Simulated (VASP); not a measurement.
# Be (Fd-3m) in VASP: settings compared, part 2 of 2

VASP 6.6.1. The steps go on from the part before.

**4. Electric field gradients, PBE**

INCAR reads:

```
SYSTEM = Be
PREC = Accurate
ENCUT = 520
EDIFF = 1E-8
ISMEAR = -1
SIGMA = 0.08
LREAL = .FALSE.
LASPH = .TRUE.
NELM = 80
ALGO = Normal
ISIF = 2
LWAVE = .FALSE.
LCHARG = .FALSE.
GGA = PE
LEFG = .TRUE.
NBANDS = 9
```

KPOINTS reads:

```
Automatic mesh
0
G
  20 20 20
  0 0 0
```

POSCAR reads:

```
Be
1.0
    0.0000000000      2.4806809303      2.4806809303
    2.4806809303      0.0000000000      2.4806809303
    2.4806809303      2.4806809303      0.0000000000
Be
2
Direct
    0.0000000000      0.0000000000      0.0000000000
    0.2500000000      0.2500000000      0.2500000000
```

Potentials or basis: VASP PAW PBE potentials, release 64 (Be).

Run with:

```
$ cat potpaw_PBE.64/Be/POTCAR > POTCAR
$ mpirun -np 1 vasp_std > vasp.out
```

OUTCAR:

```text
SYSTEM = Be
   PREC = Accurate
   ENCUT = 520
   EDIFF = 1E-8
   ISMEAR = -1
   LREAL = .FALSE.
   LASPH = .TRUE.
   NELM = 80
   ISIF = 2
   GGA = PE

 ion  position               nearest neighbor table
   1  0.000  0.000  0.000-   2 2.15   2 2.15   2 2.15   2 2.15
   2  0.250  0.250  0.250-   1 2.15   1 2.15   1 2.15   1 2.15

  LATTYP: Found a face centered cubic cell.
 ALAT       =     4.9613618606

  Lattice vectors:

 A1 = (   0.0000000000,   2.4806809303,   2.4806809303)
 A2 = (   2.4806809303,   0.0000000000,   2.4806809303)
 A3 = (   2.4806809303,   2.4806809303,   0.0000000000)

Analysis of symmetry for initial positions (statically):
=====================================================================
 Subroutine PRICEL returns:
 Original cell was already a primitive cell.

 Routine SETGRP: Setting up the symmetry group for a
 face centered cubic supercell.

 Subroutine GETGRP returns: Found 48 space group operations
[... 477 lines left out ...]
  volume of cell :       30.53
      direct lattice vectors                 reciprocal lattice vectors
     0.000000000  2.480680930  2.480680930    -0.201557562  0.201557562  0.201557562
     2.480680930  0.000000000  2.480680930     0.201557562 -0.201557562  0.201557562
     2.480680930  2.480680930  0.000000000     0.201557562  0.201557562 -0.201557562

 POSITION                                       TOTAL-FORCE (eV/Angst)
 -----------------------------------------------------------------------------------
      0.00000      0.00000      0.00000        -0.000000     -0.000000     -0.000000
      1.24034      1.24034      1.24034         0.000000      0.000000      0.000000
 -----------------------------------------------------------------------------------
    total drift:                                0.000000      0.000000      0.000000

  FREE ENERGIE OF THE ION-ELECTRON SYSTEM (eV)
  ---------------------------------------------------
  free  energy   TOTEN  =        -4.2677857412 eV

  energy  without entropy=       -4.2473759821  energy(sigma->0) =       -4.25758086

 Electric field gradients (V/A^2)
---------------------------------------------------------------------
 ion       V_xx      V_yy      V_zz      V_xy      V_xz      V_yz
---------------------------------------------------------------------
   1       0.000    -0.000    -0.000     0.000     0.000     0.000
   2       0.000    -0.000    -0.000     0.000     0.000     0.000
---------------------------------------------------------------------

 Electric field gradients after diagonalization (V/A^2)
 (convention: |V_zz| > |V_xx| > |V_yy|)
----------------------------------------------------------------------
 ion       V_xx      V_yy      V_zz     asymmetry (V_yy - V_xx)/ V_zz
----------------------------------------------------------------------
   1      -0.000    -0.000     0.000       0.000
   2      -0.000    -0.000     0.000       0.000
----------------------------------------------------------------------

           NMR quadrupolar parameters

 Cq : quadrupolar parameter    Cq=e*Q*V_zz/h
 eta: asymmetry parameters     (V_yy - V_xx)/ V_zz
 Q  : nuclear electric quadrupole moment in mb (millibarn)
----------------------------------------------------------------------
 ion       Cq(MHz)       eta       Q (mb)
----------------------------------------------------------------------
   1       0.000       0.000       1.000
   2       0.000       0.000       1.000
----------------------------------------------------------------------
```

OSZICAR:

```text
N       E                     dE             d eps       ncg     rms          rms(c)
DAV:   1    -0.711429028400E+00   -0.71143E+00   -0.16332E+03  4616   0.342E+02
DAV:   2    -0.423929534988E+01   -0.35279E+01   -0.34135E+01  6767   0.386E+01
DAV:   3    -0.429610250514E+01   -0.56807E-01   -0.56125E-01  5667   0.375E+00
DAV:   4    -0.429621026758E+01   -0.10776E-03   -0.10775E-03  6565   0.183E-01
DAV:   5    -0.429621030892E+01   -0.41344E-07   -0.41185E-07  5658   0.304E-03    0.788E-01
DAV:   6    -0.427625874537E+01    0.19952E-01   -0.59112E-03  6688   0.472E-01    0.476E-01
DAV:   7    -0.426777142570E+01    0.84873E-02   -0.96222E-03  6814   0.575E-01    0.257E-02
DAV:   8    -0.426778838222E+01   -0.16957E-04   -0.10523E-04  5305   0.612E-02    0.900E-03
DAV:   9    -0.426778586686E+01    0.25154E-05   -0.76233E-06  5520   0.207E-02    0.191E-03
DAV:  10    -0.426778573831E+01    0.12856E-06   -0.17198E-07  6036   0.309E-03    0.398E-04
DAV:  11    -0.426778574116E+01   -0.28533E-08   -0.15121E-08  5715   0.650E-04
   1 F= -.42677857E+01 E0= -.42575809E+01  d E =-.204098E-01
```

Run time: 96 s. Hardware: 1 thread of Intel Xeon 8259CL, shared host; peak memory 0.19 GiB.

Results:

```
Free energy                             : -4.2678 eV
Pressure                                : -1.5 GPa
Band gap on the k mesh                  : zero (bands 2 and 3 overlap by 5.98 eV)
Largest electric field gradient by atom : under 0.05 V/Å² on every atom
```

Levels at points of the mesh, in eV from the Fermi level:
```
           k point  band 1  band 2  band 3  band 4  band 5
(0.00, 0.00, 0.00)   -7.14    4.63    4.63    4.63    7.12
(0.50, 0.00, 0.00)   -3.65   -3.38    2.95    2.95    8.28
(0.50, 0.50, 0.00)   -2.37   -2.37    0.74    0.74    6.05
```

**5. Electric field gradients, r2SCAN, collinear spin**

This run uses another cell than the first one, of 14.09 Å³/atom.

POSCAR reads:

```
Be
1.0
    0.0000000000      2.4153692854      2.4153692854
    2.4153692854      0.0000000000      2.4153692854
    2.4153692854      2.4153692854      0.0000000000
Be
2
Direct
    0.0000000000      0.0000000000      0.0000000000
    0.2500000000      0.2500000000      0.2500000000
```

INCAR.step1 reads:

```
SYSTEM = Be
  PREC = Accurate
  ENCUT = 520
  ISMEAR = -1
  SIGMA = 0.08
  LREAL = .False.
  LASPH = .True.
  NELM = 150
  ISPIN = 2
  MAGMOM = 3 3
  NBANDS = 13
  GGA = PE
  ALGO = Normal
  EDIFF = 1E-4
  LWAVE = .True.
  LCHARG = .False.
```

INCAR.step2 reads:

```
SYSTEM = Be
  PREC = Accurate
  ENCUT = 520
  EDIFF = 1E-8
  ISMEAR = -1
  SIGMA = 0.08
  LREAL = .False.
  LASPH = .True.
  NELM = 150
  ALGO = Normal
  ISIF = 2
  LWAVE = .False.
  LCHARG = .False.
  ISPIN = 2
  MAGMOM = 3 3
  LORBIT = 11
  METAGGA = R2SCAN
  LMIXTAU = .True.
  LEFG = .True.
  NBANDS = 13
  ISTART = 1
```

KPOINTS reads:

```
Automatic mesh
0
Gamma
  13 13 13
  0 0 0
```

Potentials or basis: VASP PAW PBE potentials, release 64 (Be).

Run with:

```
$ cat potpaw_PBE.64/Be/POTCAR > POTCAR
$ cp INCAR.step1 INCAR
$ mpirun -np 1 vasp_std > vasp.out
$ cp INCAR.step2 INCAR
$ mpirun -np 1 vasp_std > vasp.out
```

OUTCAR:

```text
SYSTEM = Be
   PREC = Accurate
   ENCUT = 520
   EDIFF = 1E-8
   ISMEAR = -1
   LREAL = .False.
   LASPH = .True.
   NELM = 150
   ISIF = 2
   ISPIN = 2
   LORBIT = 11
   METAGGA = R2SCAN
   ISTART = 1

 ion  position               nearest neighbor table
   1  0.000  0.000  0.000-   2 2.09   2 2.09   2 2.09   2 2.09
   2  0.250  0.250  0.250-   1 2.09   1 2.09   1 2.09   1 2.09

  LATTYP: Found a face centered cubic cell.
 ALAT       =     4.8307385708

  Lattice vectors:

 A1 = (   0.0000000000,   2.4153692854,   2.4153692854)
 A2 = (   2.4153692854,   0.0000000000,   2.4153692854)
 A3 = (   2.4153692854,   2.4153692854,   0.0000000000)

Analysis of symmetry for initial positions (statically):
=====================================================================
 Subroutine PRICEL returns:
 Original cell was already a primitive cell.

 Routine SETGRP: Setting up the symmetry group for a
 face centered cubic supercell.

 Subroutine GETGRP returns: Found 48 space group operations
 (whereof 24 operations were pure point group operations)
 out of a pool of 48 trial point group operations.

The static configuration has the point symmetry T_d .
 The point group associated with its full space group is O_h .

Analysis of symmetry for dynamics (positions and initial velocities):
=====================================================================
 Subroutine PRICEL returns:
 Original cell was already a primitive cell.

 Routine SETGRP: Setting up the symmetry group for a
[... 959 lines left out ...]
  --------------------------------------------------------------------------------------
  -------------------------------------------------------------------------------------
  Total        0.5143142      0.5143142      0.5143142     -0.0000000     -0.0000000      0.0000000
  in kB       29.2387273     29.2387273     29.2387273     -0.0000000     -0.0000000      0.0000000
  external PRESSURE =      29.2387273 kB  Pullay stress =       0.0000000 kB

 VOLUME and BASIS-vectors are now :
 -----------------------------------------------------------------------------
  energy-cutoff  :      520.00
  volume of cell :       28.18
      direct lattice vectors                 reciprocal lattice vectors
     0.000000000  2.415369285  2.415369285    -0.207007683  0.207007683  0.207007683
     2.415369285  0.000000000  2.415369285     0.207007683 -0.207007683  0.207007683
     2.415369285  2.415369285  0.000000000     0.207007683  0.207007683 -0.207007683

 POSITION                                       TOTAL-FORCE (eV/Angst)
 -----------------------------------------------------------------------------------
      0.00000      0.00000      0.00000         0.000000      0.000000      0.000000
      1.20768      1.20768      1.20768        -0.000000     -0.000000     -0.000000
 -----------------------------------------------------------------------------------
    total drift:                                0.000000      0.000000      0.000000

  FREE ENERGIE OF THE ION-ELECTRON SYSTEM (eV)
  ---------------------------------------------------
  free  energy   TOTEN  =        -5.2498007346 eV

  energy  without entropy=       -5.2345688219  energy(sigma->0) =       -5.24218478

 Electric field gradients (V/A^2)
---------------------------------------------------------------------
 ion       V_xx      V_yy      V_zz      V_xy      V_xz      V_yz
---------------------------------------------------------------------
   1      -0.000    -0.000     0.000    -0.000    -0.000    -0.000
   2      -0.000    -0.000     0.000    -0.000    -0.000    -0.000
---------------------------------------------------------------------

 Electric field gradients after diagonalization (V/A^2)
 (convention: |V_zz| > |V_xx| > |V_yy|)
----------------------------------------------------------------------
 ion       V_xx      V_yy      V_zz     asymmetry (V_yy - V_xx)/ V_zz
----------------------------------------------------------------------
   1       0.000     0.000    -0.000       0.000
   2       0.000     0.000    -0.000       0.000
----------------------------------------------------------------------

           NMR quadrupolar parameters

 Cq : quadrupolar parameter    Cq=e*Q*V_zz/h
 eta: asymmetry parameters     (V_yy - V_xx)/ V_zz
 Q  : nuclear electric quadrupole moment in mb (millibarn)
----------------------------------------------------------------------
 ion       Cq(MHz)       eta       Q (mb)
----------------------------------------------------------------------
   1      -0.000       0.000       1.000
   2      -0.000       0.000       1.000
----------------------------------------------------------------------

 total charge

# of ion       s       p       d       tot
------------------------------------------
    1        0.527   0.445   0.000   0.971
    2        0.527   0.445   0.000   0.971
--------------------------------------------------
tot          1.053   0.889   0.000   1.943

 magnetization (x)

# of ion       s       p       d       tot
------------------------------------------
    1       -0.000  -0.000   0.000  -0.000
    2       -0.000  -0.000   0.000  -0.000
--------------------------------------------------
tot         -0.000  -0.000   0.000  -0.000
```

OUTCAR.step1:

```text
SYSTEM = Be
   PREC = Accurate
   ENCUT = 520
   ISMEAR = -1
   LREAL = .False.
   LASPH = .True.
[... 1013 lines left out ...]
      0.00000      0.00000      0.00000         0.000000      0.000000     -0.000000
      1.20768      1.20768      1.20768        -0.000000     -0.000000      0.000000
 -----------------------------------------------------------------------------------
    total drift:                                0.000000      0.000000     -0.000000

  FREE ENERGIE OF THE ION-ELECTRON SYSTEM (eV)
  ---------------------------------------------------
  free  energy   TOTEN  =        -4.2684071853 eV

  energy  without entropy=       -4.2516353725  energy(sigma->0) =       -4.26002128
```

Wall time 6.8 min (1 thread of Intel Xeon 8259CL, shared host); peak memory 0.2 GiB.

Results:

| Property | Result |
| --- | --- |
| Free energy | -5.2498 eV |
| Pressure | 2.9 GPa |
| Band gap on the k mesh | zero (filled and empty bands overlap) |
| Net moment | 0.00 μB per cell |
| Largest electric field gradient by atom | under 0.05 V/Å² on every atom |
| Valence electrons inside the program's atomic spheres | Be 0.97 |

Caveat: the PAW data sets were made with another functional, which shifts forces and pressure a little.

**6. The runs side by side**

| level | spin | cell | k mesh | gap on the mesh (eV) | pressure (GPa) |
| --- | --- | --- | --- | --- | --- |
| PBE | off | a = 3.508 Å, angles 60.0°, 2 atoms | 13 × 13 × 13 | none | -1.6 |
| PBE | off | a = 3.508 Å, angles 60.0°, 2 atoms | 20 × 20 × 20 | none | -1.5 |
| r2SCAN | collinear | a = 3.416 Å, angles 60.0°, 2 atoms | 13 × 13 × 13 | none | 2.9 |

Alike in all rows: task electric field gradients; potentials or basis VASP PAW PBE potentials, release 64 (Be); cutoff (eV) 520; smearing fermi-dirac 0.08 eV.

Caveats: the PAW data sets were made with another functional, which shifts forces and pressure a little (at least some runs).

Total energies depend on the potentials used, so only differences within one code and one set of settings carry meaning.
